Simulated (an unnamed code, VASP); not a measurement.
## KBr in VASP and in the unnamed code

INCAR

```
SYSTEM = KBr
PREC = Accurate ; ENCUT = 500
EDIFF = 1E-6 ; ISMEAR = 0
SIGMA = 0.05 ; LREAL = .False.
LASPH = .True. ; NELM = 120
ALGO = Normal ; ISIF = 2
LWAVE = .False. ; LCHARG = .False.
GGA = RP ; NBANDS = 15
GGA_COMPAT = .False.
```

The input KPOINTS:

```
regular mesh
0
Gamma
  7 7 7
  0 0 0
```

POSCAR

```
KBr
1.0
    4.0434990000      0.0000000000      0.0000000000
    0.0000000000      4.0434990000      0.0000000000
    0.0000000000      0.0000000000      4.0434990000
Br K
1 1
Direct
    0.5000000000      0.5000000000      0.5000000000
    0.0000000000      0.0000000000      0.0000000000
```

File input.yaml:

```yaml
crystal:
  lattice:
    - [4.043499, 0.0, 0.0]
    - [0.0, 4.043499, 0.0]
    - [0.0, 0.0, 4.043499]
  atoms:
    - { symbol: Br, position: [0.5, 0.5, 0.5] }
    - { symbol: K, position: [0.0, 0.0, 0.0] }
hamiltonian:
  xc: rpbe
  pseudopotentials: { kind: paw }
kpoints:
  mp_grid: { grid: [7, 7, 7] }
scf:
  occupations: { method: gaussian, width: 0.05 }
output:
  forces: true
  stress: true
  eigenvalues: true
```

Alike in both runs: task single point; functional RPBE; k mesh 7 × 7 × 7; occupations gaussian, width 0.05 eV; no spin polarisation.

|  | VASP | unnamed code |
| --- | --- | --- |
| version | VASP 6.6.1 | unnamed code |
| potentials or method | VASP PAW PBE potentials, release 64 (Br, K_sv) | unnamed-code PAW |
| plane-wave cutoff (eV) | 500 | 420 |
| valence electrons in the cell | 16 | 16 |

|  | VASP | unnamed code | unnamed code less VASP |
| --- | --- | --- | --- |
| gap on the k mesh at the Fermi level (eV) | 4.20 | 4.20 | -0.002 |
| least direct gap on the mesh (eV) | 4.43 | 4.43 | -0.002 |
| pressure (GPa) | 1.5 | 1.5 | -0.02 |

VASP's potentials were made for PBE, not for RPBE. With one functional, cell and mesh, what is left measures potentials, basis and numerics.

Noted on the unnamed code's run: odd divisions of the mesh miss points on the zone boundary, where band edges often lie, so the gap on the mesh can be too wide.

Run times:

|  | VASP | unnamed code |
| --- | --- | --- |
| wall time | not given | 0.61 s |
| run on | 1 core | 1 thread |
| processor | Intel Xeon Platinum 8259CL (Skylake/Cascade Lake) | Intel Xeon Platinum 8581C (Emerald Rapids) |
| launch command | `mpirun -np 1 vasp_std > vasp.out` | `dft run input.yaml --threads 1 --pin off --max-ram 2560MiB --backend cpu --events-out ev --progress --plain --runs-dir out` |

Each time is that of a single run on a shared host, so it is rough. A time includes anything else that the run computed. The unnamed code was a development build.
